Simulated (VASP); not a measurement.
# InSb in VASP: notebook

InSb is run at these levels: PBE+D3(BJ); tasks: single point.

Everything below comes from runs of VASP 6.6.1. Logs are shortened: lines on timing, memory, paths and dates and some standing lists are left out, and cuts for length are marked.

## (1) The cell of the first run

The cell holds a slab with vacuum, 2 atoms: a = 4.830 Å, b = 4.830 Å, c = 28.000 Å, α = 90.00°, β = 90.00°, γ = 120.00°.

## (2) Single point, PBE+D3(BJ) (biaxial strain +0.040, then relaxed in part)

Input file INCAR:

```
  PREC = Accurate
  ENCUT = 400
  EDIFF = 1E-6
  ISMEAR = 0
  SIGMA = 0.02
  LREAL = False
  LASPH = True
  NELM = 120
  ALGO = Normal
  ISIF = 2
  LWAVE = False
  LCHARG = False
  LDIPOL = True
  IDIPOL = 3
  DIPOL = 0.5 0.5 0.500
  GGA = PE
  IVDW = 12
  NBANDS = 16
  GGA_COMPAT = False
  NELMDL = -8
```

Input file KPOINTS:

```
Automatic mesh
0
Gamma
  6 6 1
```

Input file POSCAR:

```
InSb
1.0
    4.8303525974      0.0000000000      0.0000000000
   -2.4151762987      4.1832080586      0.0000000000
    0.0000000000      0.0000000000     28.0000000000
In Sb
1 1
Direct
    0.3333333333      0.6666666667      0.5124111889
    0.6666666667      0.3333333333      0.4875888111
```

Potentials or basis: VASP PAW PBE potentials, release 64 (In_d, Sb).

Started as:

```bash
$ cat potpaw_PBE.64/In_d/POTCAR potpaw_PBE.64/Sb/POTCAR > POTCAR
$ mpirun -np 1 vasp_std > vasp.out
```

OUTCAR:

```text
PREC = Accurate
   ENCUT = 400
   EDIFF = 1E-6
   ISMEAR = 0
   LREAL = False
   LASPH = True
   NELM = 120
   ISIF = 2
   GGA = PE
   IVDW = 12
   NELMDL = -8
 IVDW          = 12

 ion  position               nearest neighbor table
   1  0.333  0.667  0.512-   2 2.87   2 2.87   2 2.87
   2  0.667  0.333  0.488-   1 2.87   1 2.87   1 2.87

  LATTYP: Found a hexagonal cell.
 ALAT       =     4.8303525974
 C/A-ratio  =     5.7966782829

  Lattice vectors:

 A1 = (   4.8303525974,   0.0000000000,   0.0000000000)
 A2 = (  -2.4151762987,   4.1832080586,   0.0000000000)
 A3 = (   0.0000000000,   0.0000000000,  28.0000000000)

Analysis of symmetry for initial positions (statically):
=====================================================================
 Subroutine PRICEL returns:
 Original cell was already a primitive cell.

 Routine SETGRP: Setting up the symmetry group for a
 hexagonal supercell.

 Subroutine GETGRP returns: Found  6 space group operations
 (whereof  6 operations were pure point group operations)
 out of a pool of 24 trial point group operations.

The static configuration has the point symmetry C_3v.

Analysis of symmetry for dynamics (positions and initial velocities):
=====================================================================
 Subroutine PRICEL returns:
 Original cell was already a primitive cell.

 Routine SETGRP: Setting up the symmetry group for a
 hexagonal supercell.

 Subroutine GETGRP returns: Found  6 space group operations
 (whereof  6 operations were pure point group operations)
 out of a pool of 24 trial point group operations.

The dynamic configuration has the point symmetry C_3v.

 Subroutine INISYM returns: Found  6 space group operations
 (whereof  6 operations are pure point group operations),
 and found     1 'primitive' translations

----------------------------------------------------------------------------------------

                                     Primitive cell

  volume of cell :     565.7784

  direct lattice vectors                    reciprocal lattice vectors
     4.830352597  0.000000000  0.000000000     0.207024224  0.119525492  0.000000000
    -2.415176299  4.183208059  0.000000000     0.000000000  0.239050983  0.000000000
     0.000000000  0.000000000 28.000000000     0.000000000  0.000000000  0.035714286

  length of vectors
     4.830352597  4.830352597 28.000000000     0.239050983  0.239050983  0.035714286

  position of ions in fractional coordinates (direct lattice)
[... 67 lines left out ...]
   ISIF   =      2    stress and relaxation
   ISYM   =      2    0-nonsym 1-usesym 2-fastsym
   POTIM  = 0.5000    time-step for ionic-motion
   TEBEG  =    0.0;   TEEND  =   0.0 temperature during run
   PSTRESS=    0.0 pullay stress
   NELECT =      18.0000    total number of electrons
   NUPDOWN=      -1.0000    fix difference up-down
   EMIN   =  10.00;   EMAX   =-10.00  energy-range for DOS
   EFERMI =   0.00;   METHOD = LEGACY
   ISMEAR =     0;   SIGMA  =   0.02  broadening in eV -4-tet -1-fermi 0-gaus
   EFERMI_NEDOS =   21; number of points for ismear=-14 and -15
   IALGO  =     38    algorithm
   IMIX   =      4    mixing-type and parameters
     AMIX     =   0.40;   BMIX     =  1.00
     AMIX_MAG =   1.60;   BMIX_MAG =  1.00
  volume/ion in A,a.u.               =     282.89      1909.03
  Fermi-wavevector in a.u.,A,eV,Ry     =   0.518741  0.980278  3.661216  0.269092
  Thomas-Fermi vector in A             =   1.535780
   LORBIT       =      0    0 simple, 1 ext, 2 COOP (PROOUT), +10 PAW based schemes
   GGA     = PE    functional components
   LHFCALC =     F    Hartree Fock is set to
   AEXX    =    0.0000 exact exchange contribution
   IVDW    =    12    specifies the selected vdW correction
   LEPSILON=     F    determine dielectric tensor
   LRPA    =     F    only Hartree local field effects (RPA)
 non-spin polarized calculation
 Gauss-broadening in eV      SIGMA  =   0.02
  energy-cutoff  :      400.00
  volume of cell :      565.78
 maximum number of plane-waves:     10314
 NGX is ok and might be reduce to    32
   NGX = 15   NGY = 15   NGZ = 91

 dipolmoment           0.000000      0.000000      0.000001 electrons x Angstroem

 number of electron      17.9999998 magnetization

 dipolmoment           0.000000      0.000000     -0.065351 electrons x Angstroem

 Free energy of the ion-electron system (eV)
  ---------------------------------------------------
  ext. energy  EPLUGINS =         0.00000000
  ---------------------------------------------------
  free energy    TOTEN  =        -6.13559288 eV

  energy without entropy =       -6.13559288  energy(sigma->0) =       -6.13559288

 E-fermi :  -3.5822     XC(G=0):  -1.5467

 val. band max:       -3.6776627707   @ k =   0.3333   0.3333   0.0000
 cond. band min:      -3.4913573893   @ k =   0.0000   0.0000   0.0000
 fundamental gap:      0.1863053814
 Fermi energy:        -3.5821719011

 k-point     1 :       0.0000    0.0000    0.0000
  band No.  band energies     occupation
      1     -17.9410      2.00000
      2     -17.8752      2.00000
      3     -17.8752      2.00000
      4     -17.8040      2.00000
      5     -17.8040      2.00000
      6     -12.7190      2.00000
[... 110 lines left out ...]
      3     -17.8772      2.00000
      4     -17.8145      2.00000
      5     -17.7854      2.00000
      6     -11.6678      2.00000
[... 8 lines left out ...]
     15       2.6467      0.00000
     16       2.8267      0.00000

------------------------ aborting loop because EDIFF is reached ----------------------------------------

 vacuum level on the upper side and lower side of the slab       (xc-potential included)        -0.293         0.281

 Edisp (eV)   -0.25691

 E8    (eV) :    -0.1310

  FORCE on cell =-STRESS in cart. coord.  units (eV):
  Direction    XX          YY          ZZ          XY          YZ          ZX
  --------------------------------------------------------------------------------------
  -------------------------------------------------------------------------------------
  Total      -1.77398    -1.77398    -0.01837     0.00000    -0.00000     0.00000
  in kB      -5.02358    -5.02358    -0.05203     0.00000    -0.00000     0.00000
  external pressure =       -3.37 kB  Pullay stress =        0.00 kB

 VOLUME and BASIS-vectors are now :
 -----------------------------------------------------------------------------
  energy-cutoff  :      400.00
  volume of cell :      565.78
      direct lattice vectors                 reciprocal lattice vectors
     4.830352597  0.000000000  0.000000000     0.207024224  0.119525492  0.000000000
    -2.415176299  4.183208059  0.000000000     0.000000000  0.239050983  0.000000000
     0.000000000  0.000000000 28.000000000     0.000000000  0.000000000  0.035714286

 POSITION                                       TOTAL-FORCE (eV/Angst)
 -----------------------------------------------------------------------------------
     -0.00000      2.78881     14.34751        -0.000000      0.000000     -0.000642
      2.41518      1.39440     13.65249         0.000000     -0.000000      0.000642
 -----------------------------------------------------------------------------------
    total drift:                               -0.000001      0.000001     -0.001960

  FREE ENERGIE OF THE ION-ELECTRON SYSTEM (eV)
  ---------------------------------------------------
  free  energy   TOTEN  =        -6.3925047188 eV

  energy  without entropy=       -6.3925047188  energy(sigma->0) =       -6.39250472

 vacuum level on the upper side and lower side of the slab         0.847         1.432
```

OSZICAR:

```text
N       E                     dE             d eps       ncg     rms          rms(c)
DAV:   1     0.863103875832E+02    0.86310E+02   -0.54745E+03   280   0.592E+02
DAV:   2    -0.128457138375E+00   -0.86439E+02   -0.85365E+02   280   0.189E+02
DAV:   3    -0.618180103100E+01   -0.60533E+01   -0.60194E+01   320   0.541E+01
[... 17 lines left out ...]
DAV:  21    -0.613556266290E+01   -0.13284E-04   -0.33551E-07   224   0.218E-03    0.174E-03
DAV:  22    -0.613558182488E+01   -0.19162E-04   -0.93534E-07   192   0.193E-03    0.950E-04
DAV:  23    -0.613558652766E+01   -0.47028E-05   -0.77931E-08   216   0.136E-03    0.518E-04
DAV:  24    -0.613559229122E+01   -0.57636E-05   -0.22095E-07   192   0.906E-04    0.427E-04
DAV:  25    -0.613559287802E+01   -0.58680E-06   -0.64831E-09   216   0.360E-04
   1 F= -.63925047E+01 E0= -.63925047E+01  d E =-.427033E-12
```

Run time: 64 s. Hardware: 1 thread of Intel Xeon 8481C, shared host; peak memory 0.44 GiB.

What came out:

| Item | Value |
| --- | --- |
| Free energy | -6.3925 eV |
| Band gap on the k mesh | 0.19 eV (least direct gap 0.39 eV) |
| Dispersion energy per atom | -0.128 eV |

Caveat: the cell differs from its parent crystal (biaxial strain +0.040, then relaxed in part); semilocal functionals underestimate gaps, and a narrow one can read as zero; spin-orbit coupling is left out, which moves the levels of the heavy elements.

## (3) Single point, PBE+D3(BJ) (biaxial strain -0.040, then relaxed in part)

Input file INCAR:

```
SYSTEM = InSb
PREC = Accurate
ENCUT = 400
EDIFF = 1E-6
ISMEAR = 0
SIGMA = 0.02
LREAL = .False.
LASPH = .True.
NELM = 120
ALGO = Normal
ISIF = 2
LWAVE = .False.
LCHARG = .True.
LDIPOL = .True.
IDIPOL = 3
DIPOL = 0.5 0.5 0.500
GGA = PE
IVDW = 12
LELF = .True.
LVHAR = .True.
LVACPOTAV = .True.
NBANDS = 16
GGA_COMPAT = .False.
NELMDL = -8
```

Input file KPOINTS:

```
regular mesh
0
Gamma
  6 6 1
  0 0 0
```

Input file POSCAR:

```
InSb
1.0
    4.4587870129      0.0000000000      0.0000000000
   -2.2293935065      3.8614228233      0.0000000000
    0.0000000000      0.0000000000     28.0000000000
In Sb
1 1
Direct
    0.3333333333      0.6666666667      0.5163059562
    0.6666666667      0.3333333333      0.4836940438
```

Potentials or basis: VASP PAW PBE potentials, release 64 (In_d, Sb).

Started as:

```bash
$ cat potpaw_PBE.64/In_d/POTCAR potpaw_PBE.64/Sb/POTCAR > POTCAR
$ mpirun -np 1 vasp_std > vasp.out
```

OUTCAR:

```text
SYSTEM = InSb
   PREC = Accurate
   ENCUT = 400
   EDIFF = 1E-6
   ISMEAR = 0
   LREAL = .False.
   LASPH = .True.
   NELM = 120
   ISIF = 2
   GGA = PE
   IVDW = 12
   NELMDL = -8
 IVDW          = 12

 ion  position               nearest neighbor table
   1  0.333  0.667  0.516-   2 2.73   2 2.73   2 2.73
   2  0.667  0.333  0.484-   1 2.73   1 2.73   1 2.73

  LATTYP: Found a hexagonal cell.
 ALAT       =     4.4587870129
 C/A-ratio  =     6.2797348066

  Lattice vectors:

 A1 = (   4.4587870129,   0.0000000000,   0.0000000000)
[... 306 lines left out ...]
 Edisp (eV)   -0.31091

 E8    (eV) :    -0.1598

  FORCE on cell =-STRESS in cart. coord.  units (eV):
  Direction    XX          YY          ZZ          XY          YZ          ZX
  --------------------------------------------------------------------------------------
  -------------------------------------------------------------------------------------
  Total       1.99107     1.99107    -0.02337    -0.00000     0.00000    -0.00000
  in kB       6.61720     6.61720    -0.07768    -0.00000     0.00000    -0.00000
  external pressure =        4.39 kB  Pullay stress =        0.00 kB

 VOLUME and BASIS-vectors are now :
 -----------------------------------------------------------------------------
  energy-cutoff  :      400.00
  volume of cell :      482.08
      direct lattice vectors                 reciprocal lattice vectors
     4.458787013  0.000000000  0.000000000     0.224276243  0.129485949  0.000000000
    -2.229393507  3.861422823  0.000000000     0.000000000  0.258971899  0.000000000
     0.000000000  0.000000000 28.000000000     0.000000000  0.000000000  0.035714286

 POSITION                                       TOTAL-FORCE (eV/Angst)
 -----------------------------------------------------------------------------------
     -0.00000      2.57428     14.45657         0.000000      0.000000     -0.004408
      2.22939      1.28714     13.54343        -0.000000     -0.000000      0.004408
 -----------------------------------------------------------------------------------
    total drift:                               -0.000000      0.000000     -0.000277

  FREE ENERGIE OF THE ION-ELECTRON SYSTEM (eV)
  ---------------------------------------------------
  free  energy   TOTEN  =        -6.3817415946 eV

  energy  without entropy=       -6.3817415946  energy(sigma->0) =       -6.38174159

 vacuum level on the upper side and lower side of the slab         0.875         1.714
```

Wall time 79 s (1 thread of Intel Xeon 8481C, shared host); peak memory 0.45 GiB.

Results:

```
Free energy                : -6.3817 eV
Largest force              : 0.004 eV/Å
Band gap on the k mesh     : 0.78 eV (least direct gap 1.14 eV)
Dispersion energy per atom : -0.155 eV
```

Forces in eV/Å, atoms in the order of the input:
```
In   0.000  0.000 -0.004
Sb   0.000  0.000  0.004
```

Caveat: the cell differs from its parent crystal (biaxial strain -0.040, then relaxed in part); semilocal functionals underestimate gaps, and a narrow one can read as zero; spin-orbit coupling is left out, which moves the levels of the heavy elements.

## (4) Single point, PBE+D3(BJ) (biaxial strain -0.020, then relaxed in part)

Input file INCAR:

```
SYSTEM = InSb
ALGO = Normal
DIPOL = 0.5 0.5 0.500
EDIFF = 1E-6
ENCUT = 400
GGA = PE
GGA_COMPAT = .False.
IDIPOL = 3
ISIF = 2
ISMEAR = 0
IVDW = 12
LASPH = .True.
LCHARG = .False.
LDIPOL = .True.
LREAL = .False.
LWAVE = .False.
NBANDS = 16
NELM = 120
NELMDL = -8
PREC = Accurate
SIGMA = 0.02
```

Input file KPOINTS:

```
k-points
0
Gamma
  6 6 1
  0 0 0
```

Input file POSCAR:

```
InSb
1.0
    4.5516784091      0.0000000000      0.0000000000
   -2.2758392045      3.9418691321      0.0000000000
    0.0000000000      0.0000000000     28.0000000000
In Sb
1 1
Direct
    0.3333333333      0.6666666667      0.5150149329
    0.6666666667      0.3333333333      0.4849850671
```

Started as:

```bash
$ cat potpaw_PBE.64/In_d/POTCAR potpaw_PBE.64/Sb/POTCAR > POTCAR
$ mpirun -np 1 vasp_std > vasp.out
```

It took 93 s on 1 thread of Intel Xeon 8481C, shared host; peak memory 0.42 GiB.

The run converged. Its results:

```yaml
Free_energy: -6.4439 eV
Band_gap_on_the_k_mesh: 0.96 eV
Dispersion_energy_per_atom: -0.148 eV
```

Levels at points of the mesh, in eV from the valence-band top:
| k point | band 7 | band 8 | band 9 | band 10 | band 11 | band 12 |
| --- | --- | --- | --- | --- | --- | --- |
| (0.00, 0.00, 0.00) | -2.60 | 0.00 | 0.00 | 0.96 | 2.52 | 4.12 |
| (0.50, 0.00, 0.00) | -5.18 | -1.25 | -0.78 | 1.08 | 2.30 | 4.99 |

Caveat: the cell differs from its parent crystal (biaxial strain -0.020, then relaxed in part); spin-orbit coupling is left out, which moves the levels of the heavy elements.

## (5) The runs side by side

```csv
cell,gap on the mesh (eV)
"a = 4.830, b = 4.830, c = 28.000 Å, angles 90.0, 90.0, 120.0°, 2 atoms, biaxial strain +0.040, then relaxed in part",0.19
"a = 4.459, b = 4.459, c = 28.000 Å, angles 90.0, 90.0, 120.0°, 2 atoms, biaxial strain -0.040, then relaxed in part",0.78
"a = 4.552, b = 4.552, c = 28.000 Å, angles 90.0, 90.0, 120.0°, 2 atoms, biaxial strain -0.020, then relaxed in part",0.96
```

Alike in all rows: task single point; level PBE+D3(BJ); potentials or basis VASP PAW PBE potentials, release 64 (In_d, Sb); no spin polarisation; k mesh 6 × 6 × 1; cutoff (eV) 400; smearing gaussian 0.02 eV.

Caveats: spin-orbit coupling is left out, which moves the levels of the heavy elements; semilocal functionals underestimate gaps, and a narrow one can read as zero (at least some runs).

Total energies depend on the potentials used, so only differences within one code and one set of settings carry meaning.
